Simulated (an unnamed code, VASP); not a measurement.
## HfCS2O in VASP and in the unnamed code

The input INCAR:

```
SYSTEM = HfCS2O
ALGO = Normal ; DIPOL = 0.5 0.5 0.349
EDIFF = 1E-6 ; ENCUT = 520
GGA = PE ; GGA_COMPAT = .False.
IDIPOL = 3 ; ISIF = 2
ISMEAR = 0 ; IVDW = 12
LASPH = .True. ; LCHARG = .True.
LDIPOL = .True. ; LELF = .True.
LREAL = .False. ; LVACPOTAV = .True.
LVHAR = .True. ; LWAVE = .False.
NBANDS = 24 ; NELM = 120
NELMDL = -8 ; PREC = Accurate
SIGMA = 0.05
```

Contents of KPOINTS:

```
k-points
0
Gamma
  9 9 1
  0 0 0
```

Contents of POSCAR:

```
HfCS2O
1.0
    3.5128933307      0.0000000000      0.0000000000
   -1.7564466654      3.0422548652      0.0000000000
    0.0000000000      0.0000000000     22.0900026297
Hf S O C
1 2 1 1
Direct
    0.0000000000      0.0000000000      0.2521503238
    0.3333333333      0.6666666667      0.3232232585
    0.3333333333      0.6666666667      0.1810773890
    0.5000000000      1.3333333333      0.4680851697
    0.5000000000      1.3333333333      0.5201449191
```

Input for the unnamed code:

```yaml
crystal:
  lattice:
    - [3.5128933307, 0.0, 0.0]
    - [-1.7564466654, 3.0422548652, 0.0]
    - [0.0, 0.0, 22.0900026297]
  atoms:
    - { symbol: Hf, position: [0.0, 0.0, 0.2521503238] }
    - { symbol: S, position: [0.3333333333, 0.6666666667, 0.3232232585] }
    - { symbol: S, position: [0.3333333333, 0.6666666667, 0.181077389] }
    - { symbol: O, position: [0.5, 1.3333333333, 0.4680851697] }
    - { symbol: C, position: [0.5, 1.3333333333, 0.5201449191] }
basis:
  ecutwfc: 420
kpoints:
  mp_grid: { grid: [9, 9, 1] }
hamiltonian:
  xc: pbe
  pseudopotentials: { kind: paw, paw: { folder: soft_1 } }
  dispersion: d3bj
scf:
  occupations: { method: gaussian, width: 0.05 }
output:
  forces: true
  eigenvalues: true
efield:
  axis: 3
  dipole_correction: true
  ramp_width: 0.04
```

Alike in both runs: task single point; functional PBE; dispersion D3(BJ); k mesh 9 × 9 × 1; occupations gaussian, width 0.05 eV; no spin polarisation.

|  | VASP | unnamed code |
| --- | --- | --- |
| version | VASP 6.6.1 | unnamed code |
| potentials or method | VASP PAW PBE potentials, release 64 (Hf_pv, S, O, C), cutoff 520 eV | scalar-relativistic, plane waves, PAW |
| valence electrons in the cell | 32 | 48 |

```tsv
	VASP	unnamed code	unnamed code less VASP
gap on the k mesh at the Fermi level (eV)	1.09	1.08	-0.010
least direct gap on the mesh (eV)	1.42	1.41	-0.013
rms of the force components (eV/Å)	0.266	0.560	+0.2947
```

Atom by atom the forces differ by 0.297 eV/Å (rms over components). One of these differences is far larger than is usual between the two programs; its cause wasn't traced. VASP's potentials hold 32 valence electrons a cell and the unnamed code's 48, so a difference there can come from the potentials and not from the codes.

Neither program's run includes spin-orbit coupling. Noted on VASP's run: the standard files for N, O and F lose accuracy on very short bonds.

Cost of the runs:

|  | VASP | unnamed code |
| --- | --- | --- |
| wall time | not given | 25 s |
| run on | 1 core | 1 thread |
| processor | Intel Xeon Platinum 8488C (Sapphire Rapids) | Intel Xeon Platinum 8488C (Sapphire Rapids) |
| launch command | `mpirun -np 1 vasp_std > vasp.out` | `dft run input.yaml --threads 1 --pin off --max-ram 3072MiB --backend cpu --events-out ev --progress --plain --runs-dir out` |

Each run was timed once on a host shared with other jobs, which can slow it. A time includes anything else that the run computed. The unnamed code was a development build.
